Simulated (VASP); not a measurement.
# SrGa3 (P1) in VASP: single point with PBE

Aim: the single point of SrGa3 with PBE.

Program: VASP 6.6.1. These are calculated values, not measurements. Logs are shortened: lines on timing, memory, paths and dates and some standing lists are left out, and cuts for length are marked.

## 1. The cell of the first run

The typed cell holds 4 atoms: a = 4.536 Å, b = 4.563 Å, c = 4.466 Å, α = 90.54°, β = 88.51°, γ = 89.49°.

## 2. Single point, PBE (atoms moved at random and the cell strained at random)

The input, INCAR:

```
  PREC = Accurate
  ENCUT = 520
  EDIFF = 1E-6
  ISMEAR = 0
  SIGMA = 0.05
  LREAL = False
  LASPH = True
  NELM = 60
  ALGO = Fast
  ISIF = 2
  LWAVE = False
  LCHARG = True
  GGA = PE
  LELF = True
  LVHAR = True
  NBANDS = 32
```

The input, KPOINTS:

```
Automatic mesh
0
Gamma
  8 8 8
```

The input, POSCAR:

```
SrGa3
1.0
    4.5351154019      0.0202390521      0.0584520016
    0.0202390521      4.5629865231     -0.0213606342
    0.0584520016     -0.0213606342      4.4651284614
Sr Ga
1 3
Direct
   -0.0023830785     -0.0074169466      0.0026437173
   -0.0035453386      0.4999397038      0.5083328977
    0.5038358486      0.5086419140     -0.0071960166
    0.5020925685     -0.0011646712      0.4962194015
```

Potentials or basis: VASP PAW PBE potentials, release 64 (Sr_sv, Ga_d).

On the command line:

```
> cat potpaw_PBE.64/Sr_sv/POTCAR potpaw_PBE.64/Ga_d/POTCAR > POTCAR
> mpirun -np 1 vasp_std > vasp.out
```

OUTCAR:

```text
PREC = Accurate
   ENCUT = 520
   EDIFF = 1E-6
   ISMEAR = 0
   LREAL = False
   LASPH = True
   NELM = 60
   ISIF = 2
   GGA = PE

 ion  position               nearest neighbor table
   1  0.998  0.993  0.003-   4 3.11   2 3.14   3 3.16   3 3.17   4 3.18   2 3.20   2 3.21   4 3.22
                             2 3.22   4 3.23   3 3.24   3 3.30
   2  0.996  0.500  0.508-   1 3.14   1 3.20   1 3.21   1 3.22
   3  0.504  0.509  0.993-   1 3.16   1 3.17   1 3.24   1 3.30
   4  0.502  0.999  0.496-   1 3.11   1 3.18   1 3.22   1 3.23

  LATTYP: Found a triclinic cell.
 ALAT       =     6.4052348197
 B/A-ratio  =     0.7123987696
 C/A-ratio  =     1.0065184655
 COS(alpha) =     0.0002982808
 COS(beta)  =     0.5110980869
 COS(gamma) =     0.7061413849

  Lattice vectors:

 A1 = (  -4.5148763498,   4.5427474710,  -0.0798126358)
 A2 = (   0.0202390521,   4.5629865231,  -0.0213606342)
 A3 = (  -4.5935674035,   0.0011215821,  -4.5235804630)

Analysis of symmetry for initial positions (statically):
=====================================================================
 Subroutine PRICEL returns:
 Original cell was already a primitive cell.

 Routine SETGRP: Setting up the symmetry group for a
 triclinic supercell.

 Subroutine GETGRP returns: Found  1 space group operations
 (whereof  1 operations were pure point group operations)
 out of a pool of  2 trial point group operations.

The static configuration has the point symmetry C_1 .

Analysis of symmetry for dynamics (positions and initial velocities):
=====================================================================
 Subroutine PRICEL returns:
 Original cell was already a primitive cell.

 Routine SETGRP: Setting up the symmetry group for a
 triclinic supercell.

 Subroutine GETGRP returns: Found  1 space group operations
 (whereof  1 operations were pure point group operations)
 out of a pool of  2 trial point group operations.

The dynamic configuration has the point symmetry C_1 .

 Subroutine INISYM returns: Found  1 space group operations
 (whereof  1 operations are pure point group operations),
 and found     1 'primitive' translations

----------------------------------------------------------------------------------------

                                     Primitive cell

  volume of cell :      92.3804

  direct lattice vectors                    reciprocal lattice vectors
     4.535115402  0.020239052  0.058452002     0.220543253 -0.000991753 -0.002891827
     0.020239052  4.562986523 -0.021360634    -0.000991753  0.219164080  0.001061437
     0.058452002 -0.021360634  4.465128461    -0.002891827  0.001061437  0.224000656

  length of vectors
     4.535537230  4.563081405  4.465562125     0.220564441  0.219168895  0.224021837

  position of ions in fractional coordinates (direct lattice)
     0.997616921  0.992583053  0.002643717
     0.996454661  0.499939704  0.508332898
     0.503835849  0.508641914  0.992803983
     0.502092568  0.998835329  0.496219401

  ion indices of the primitive-cell ions
   primitive index   ion index
                 1           1
                 2           2
                 3           3
                 4           4

----------------------------------------------------------------------------------------

 KPOINTS: Automatic mesh

Automatic generation of k-mesh.
 Grid dimensions read from file:
 generate k-points for:    8    8    8

 Generating k-lattice:

  Cartesian coordinates                     Fractional coordinates (reciprocal lattice)
     0.027567907 -0.000123969 -0.000361478     0.125000000 -0.000000000 -0.000000000
    -0.000123969  0.027395510  0.000132680     0.000000000  0.125000000 -0.000000000
    -0.000361478  0.000132680  0.028000082     0.000000000  0.000000000  0.125000000

  Length of vectors
     0.027570555  0.027396112  0.028002730

  Shift w.r.t. Gamma in fractional coordinates (k-lattice)
     0.000000000  0.000000000  0.000000000

 Subroutine IBZKPT returns following result:
 ===========================================

 Found    260 irreducible k-points:

 Following reciprocal coordinates:
            Coordinates               Weight
  0.000000  0.000000  0.000000      1.000000
  0.125000 -0.000000  0.000000      2.000000
  0.250000 -0.000000  0.000000      2.000000
  0.375000  0.000000  0.000000      2.000000
  0.500000 -0.000000  0.000000      1.000000
  0.000000  0.125000 -0.000000      2.000000
[... 16 lines left out ...]
  0.125000  0.375000  0.000000      2.000000
  0.250000  0.375000  0.000000      2.000000
 [... further k-points ...]
   k-points           NKPTS =    260   k-points in BZ     NKDIM =    260   number of bands    NBANDS=     32
   number of dos      NEDOS =    301   number of ions     NIONS =      4
   total plane-waves  NPLWV =  46656
   dimension x,y,z NGX =    36 NGY =   36 NGZ =   36
   dimension x,y,z NGXF=    72 NGYF=   72 NGZF=   72
   ions per type =               1   3
   NGX,Y,Z   is equivalent  to a cutoff of  13.20, 13.12, 13.40 a.u.
   NGXF,Y,Z  is equivalent  to a cutoff of  26.39, 26.23, 26.80 a.u.
 SYSTEM =  unknown system
   PREC   = accura    normal or accurate (medium, high low for compatibility)
   ISTART =      0    job   : 0-new  1-cont  2-samecut
   ICHARG =      2    charge: 1-file 2-atom 10-const
   ISPIN  =      1    spin polarized calculation?
   LNONCOLLINEAR =      F non collinear calculations
   LSORBIT =      F    spin-orbit coupling
   LASPH  =      T    aspherical Exc in radial PAW
   ENCUT  =  520.0 eV  38.22 Ry    6.18 a.u.   8.43  8.48  8.30*2*pi/ulx,y,z
   NELM   =     60;   NELMIN=  2; NELMDL= -5     # of ELM steps
   EDIFF  = 0.1E-05   stopping-criterion for ELM
   LREAL  =      F    real-space projection
   EDIFFG = 0.1E-04   stopping-criterion for IOM
   NSW    =      0    number of steps for IOM
   IBRION =     -1    ionic relax: 0-MD 1-quasi-New 2-CG
   NFREE  =      0    steps in history (QN), initial steepest desc. (CG)
   ISIF   =      2    stress and relaxation
   ISYM   =      2    0-nonsym 1-usesym 2-fastsym
   POTIM  = 0.5000    time-step for ionic-motion
   TEBEG  =    0.0;   TEEND  =   0.0 temperature during run
   PSTRESS=    0.0 pullay stress
   NELECT =      49.0000    total number of electrons
   NUPDOWN=      -1.0000    fix difference up-down
   EMIN   =  10.00;   EMAX   =-10.00  energy-range for DOS
   EFERMI =   0.00;   METHOD = LEGACY
   ISMEAR =     0;   SIGMA  =   0.05  broadening in eV -4-tet -1-fermi 0-gaus
   EFERMI_NEDOS =   21; number of points for ismear=-14 and -15
   IALGO  =     68    algorithm
   IMIX   =      4    mixing-type and parameters
     AMIX     =   0.40;   BMIX     =  1.00
     AMIX_MAG =   1.60;   BMIX_MAG =  1.00
  volume/ion in A,a.u.               =      23.10       155.85
  Fermi-wavevector in a.u.,A,eV,Ry     =   1.325197  2.504258 23.893817  1.756146
  Thomas-Fermi vector in A             =   2.454675
   LORBIT       =      0    0 simple, 1 ext, 2 COOP (PROOUT), +10 PAW based schemes
   GGA     = PE    functional components
   LHFCALC =     F    Hartree Fock is set to
   AEXX    =    0.0000 exact exchange contribution
   IVDW    =     0    specifies the selected vdW correction
   LEPSILON=     F    determine dielectric tensor
   LRPA    =     F    only Hartree local field effects (RPA)
 non-spin polarized calculation
 RMM-DIIS sequential band-by-band and
 Gauss-broadening in eV      SIGMA  =   0.05
  energy-cutoff  :      520.00
  volume of cell :       92.38
 maximum number of plane-waves:      2505
 NGX is ok and might be reduce to    36
   NGX = 17   NGY = 17   NGZ = 17

 number of electron      49.0000017 magnetization

 Free energy of the ion-electron system (eV)
  ---------------------------------------------------
  ext. energy  EPLUGINS =         0.00000000
  ---------------------------------------------------
  free energy    TOTEN  =       -11.16063680 eV

  energy without entropy =      -11.15786090  energy(sigma->0) =      -11.15924885

 E-fermi :   4.0985     XC(G=0): -10.1791

 val. band max:        4.0974520158   @ k =   0.5000  -0.2500   0.1250
 cond. band min:       4.1116014853   @ k =   0.5000   0.3750   0.1250
 fundamental gap:      0.0141494695
 Fermi energy:         4.0984862647

 k-point     1 :       0.0000    0.0000    0.0000
  band No.  band energies     occupation
      1     -30.5937      2.00000
      2     -12.7323      2.00000
      3     -12.7270      2.00000
      4     -12.7097      2.00000
      5     -10.6552      2.00000
      6     -10.6491      2.00000
[... 24 lines left out ...]
     31       8.1944      0.00000
     32       8.3455      0.00000

 k-point     2 :       0.1250   -0.0000    0.0000
  band No.  band energies     occupation
      1     -30.5932      2.00000
      2     -12.7493      2.00000
      3     -12.7310      2.00000
      4     -12.7135      2.00000
      5     -10.6475      2.00000
      6     -10.6467      2.00000
[... 24 lines left out ...]
     31       8.6568      0.00000
     32       9.2385      0.00000

 k-point     3 :       0.2500   -0.0000    0.0000
  band No.  band energies     occupation
      1     -30.5921      2.00000
      2     -12.7984      2.00000
      3     -12.7351      2.00000
      4     -12.7192      2.00000
      5     -10.6428      2.00000
      6     -10.6236      2.00000
[... 24 lines left out ...]
     31       9.1630      0.00000
     32      10.0745      0.00000

 k-point     4 :       0.3750    0.0000    0.0000
  band No.  band energies     occupation
      1     -30.5910      2.00000
      2     -12.8470      2.00000
      3     -12.7389      2.00000
      4     -12.7243      2.00000
      5     -10.6377      2.00000
      6     -10.5926      2.00000
[... 24 lines left out ...]
     31       9.2524      0.00000
     32       9.5551      0.00000

 k-point     5 :       0.5000   -0.0000    0.0000
  band No.  band energies     occupation
      1     -30.5905      2.00000
      2     -12.8669      2.00000
      3     -12.7404      2.00000
      4     -12.7263      2.00000
      5     -10.6353      2.00000
      6     -10.5740      2.00000
[... 584 lines left out ...]
     31       9.0247      0.00000
     32       9.6169      0.00000

 k-point    22 :       0.0000    0.3750   -0.0000
  band No.  band energies     occupation
      1     -30.5912      2.00000
      2     -12.8446      2.00000
      3     -12.7390      2.00000
      4     -12.7210      2.00000
      5     -10.6452      2.00000
      6     -10.5926      2.00000
[... 24 lines left out ...]
     31       9.2626      0.00000
     32       9.3308      0.00000

 k-point    23 :       0.1250    0.3750    0.0000
  band No.  band energies     occupation
      1     -30.5907      2.00000
      2     -12.8407      2.00000
      3     -12.7529      2.00000
      4     -12.7241      2.00000
      5     -10.6385      2.00000
      6     -10.5984      2.00000
[... 24 lines left out ...]
     31       8.9359      0.00000
     32       9.5278      0.00000

 k-point    24 :       0.2500    0.3750    0.0000
  band No.  band energies     occupation
      1     -30.5897      2.00000
      2     -12.8323      2.00000
      3     -12.7887      2.00000
      4     -12.7290      2.00000
      5     -10.6196      2.00000
      6     -10.6030      2.00000
[... 24 lines left out ...]
     31       9.4072      0.00000
     32       9.9685      0.00000

 [... further k-points ...]

------------------------ aborting loop because EDIFF is reached ----------------------------------------

  FORCE on cell =-STRESS in cart. coord.  units (eV):
  Direction    XX          YY          ZZ          XY          YZ          ZX
  --------------------------------------------------------------------------------------
  -------------------------------------------------------------------------------------
  Total        0.2032419      0.0258438      0.5707950     -0.1247557      0.1777000     -0.5170703
  in kB        3.5248781      0.4482159      9.8994500     -2.1636710      3.0818986     -8.9676884
  external PRESSURE =       4.6241813 kB  Pullay stress =       0.0000000 kB

 VOLUME and BASIS-vectors are now :
 -----------------------------------------------------------------------------
  energy-cutoff  :      520.00
  volume of cell :       92.38
      direct lattice vectors                 reciprocal lattice vectors
     4.535115402  0.020239052  0.058452002     0.220543253 -0.000991753 -0.002891827
     0.020239052  4.562986523 -0.021360634    -0.000991753  0.219164080  0.001061437
     0.058452002 -0.021360634  4.465128461    -0.002891827  0.001061437  0.224000656

 POSITION                                       TOTAL-FORCE (eV/Angst)
 -----------------------------------------------------------------------------------
      4.54455      4.54928      0.04892         0.138840      0.286543     -0.012498
      4.55887      2.29053      2.31734         0.011776     -0.108726     -0.074437
      2.35328      2.30992      4.45158        -0.071423     -0.181878      0.009625
      2.32627      4.55723      2.22370        -0.079193      0.004061      0.077310
 -----------------------------------------------------------------------------------
    total drift:                               -0.000696     -0.000664     -0.000269

  FREE ENERGIE OF THE ION-ELECTRON SYSTEM (eV)
  ---------------------------------------------------
  free  energy   TOTEN  =       -11.1606367975 eV

  energy  without entropy=      -11.1578609031  energy(sigma->0) =      -11.15924885
```

It took 10 min on 1 thread of Intel Xeon 6975P-C (Granite Rapids), shared host; peak memory 0.7 GiB.

Results:

| Quantity | Value |
| --- | --- |
| Free energy | -11.1606 eV |
| Pressure | 0.5 GPa |
| Largest force | 0.319 eV/Å |
| Band gap on the k mesh | zero (an odd number of electrons rules out a gap without spin polarisation) |

Forces in eV/Å, atoms in the order of the input:
```
Sr   0.139  0.287 -0.012
Ga   0.012 -0.109 -0.074
Ga  -0.071 -0.182  0.010
Ga  -0.079  0.004  0.077
```

Caveat: the cell differs from its parent crystal (atoms moved at random and the cell strained at random).
